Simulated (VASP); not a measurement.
Input of a VASP 6.6.1 run:

The input INCAR:

```
SYSTEM = Ru
ALGO = Normal
EDIFF = 1E-6
ENCUT = 520
GGA = PE
ISIF = 2
ISMEAR = -1
ISYM = 0
LASPH = .True.
LCHARG = .True.
LELF = .True.
LREAL = .False.
LVHAR = .True.
LWAVE = .False.
NBANDS = 21
NELM = 80
PREC = Accurate
SIGMA = 0.05
```

The input KPOINTS:

```
Automatic mesh
0
Gamma
  13 13 7
  0.5 0.5 0.5
```

Contents of POSCAR:

```
Ru
1.0
    2.7058000000      0.0000000000      0.0000000000
   -1.3529000000      2.3432915376      0.0000000000
    0.0000000000      0.0000000000      4.2819000000
Ru
2
Direct
    0.2133333333      0.6066666667      0.1600000000
    0.7866666667      0.3933333333      0.8400000000
```

Potentials or basis: VASP PAW PBE potentials, release 64 (Ru_pv).

Command:

```sh
$ cat potpaw_PBE.64/Ru_pv/POTCAR > POTCAR
$ mpirun -np 1 vasp_std > vasp.out
```

(1) Estimate the pressure.

(2) What does it give for the band gap on the k mesh?

Answers

(1) 184.9 GPa.

(2) zero (bands 14 and 15 overlap by 1.84 eV).

Caveat: atoms lie so close that the PAW spheres overlap strongly, which falsifies energies and pressures; the stress differs along the axes, from 103 to 259 GPa; forces of over 1 eV/Å act on the atoms, so gaps and moduli don't describe the material at rest.

The PBE single point behind this (2 atoms in its input) needed 9.7 min of wall time on one MPI rank of Intel Xeon Platinum 8259CL (Skylake/Cascade Lake). The host was shared, so the time is rough.
